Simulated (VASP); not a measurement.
Here is a VASP 6.6.1 calculation.

File INCAR:

```
SYSTEM = Hf3Si4BO15
PREC     = Accurate       ! precision mode
ENCUT    = 520            ! plane-wave cutoff, eV
EDIFF    = 1E-6           ! SCF threshold, eV
ISMEAR   = 0              ! smearing method
SIGMA    = 0.01           ! smearing width, eV
LREAL    = .False.        ! projectors in reciprocal space
LASPH    = .True.         ! aspherical terms in the spheres
NELM     = 120            ! most SCF steps
ALGO     = Normal         ! electronic algorithm
ISIF     = 2              ! what is computed and relaxed
LWAVE    = .False.        ! write WAVECAR
LCHARG   = .False.        ! write CHGCAR
GGA      = PE             ! functional
NBANDS   = 86             ! bands
NELECT   = 138.0        
GGA_COMPAT= .False.
```

KPOINTS

```
Automatic mesh
0
Gamma
  1 1 1
  0.25 0.25 0.25
```

The input POSCAR:

```
Hf3Si4BO15
1.0
    6.6465279248      0.0000000000      0.0000000000
    0.0000000000      6.6465279248      0.0000000000
    0.0000000000      0.0000000000      6.0147349639
Hf B Si O
3 1 4 15
Direct
    0.0022971908     -0.0116696080     -0.0016638762
    0.0133912215      0.4935450757      0.2219153157
    0.5058073962     -0.0036453832      0.7518922999
    0.6545132035      0.3992995438      0.4014457282
   -0.1685615474      0.4496787769      0.8035657804
    0.5050832094      0.0285614233      0.2491965714
    0.0098810847     -0.0098526642      0.4986701899
    0.4883742810      0.5279400426      0.0151593615
    0.0204749937      0.8023155866      0.3152644740
    0.5951629964      0.3585480096      0.8475750835
    0.6954001041      0.0139975074      0.0776602703
    0.3233807685      0.0482430939      0.0660325352
    0.8218729819      0.4603306031      0.5331802939
    0.0122517925      0.1793700554      0.3210443756
    0.4862098873      0.7193258487      0.8614680753
    0.2945028609      0.4837992214      0.1587404504
    0.8207930950     -0.0052059166      0.6763054804
   -0.0751188659      0.6536964595      0.9216718487
    0.5363387692      0.2355273036      0.4268705456
   -0.0179900974      0.2976944933      0.9302880360
    0.4844518843      0.8649858691      0.4413076762
    0.1845811624     -0.0036267994      0.6920545842
    0.6672691458      0.5172347808      0.2150723848
```

Potentials or basis: VASP PAW PBE potentials, release 64 (Hf_pv, B, Si, O).

The run is started by

```bash
$ cat potpaw_PBE.64/Hf_pv/POTCAR potpaw_PBE.64/B/POTCAR potpaw_PBE.64/Si/POTCAR potpaw_PBE.64/O/POTCAR > POTCAR
$ mpirun -np 1 vasp_std > vasp.out
```

(1) Estimate the largest force.

## Answers

(1) 0.276 eV/Å.

Caveat: the cell carries a net charge on a neutralising background, which shifts energy and pressure.

Time and hardware: the PBE single point behind this (23 atoms in its input) took 4 min on one MPI rank of Intel Xeon 8481C. The host was shared with other jobs.
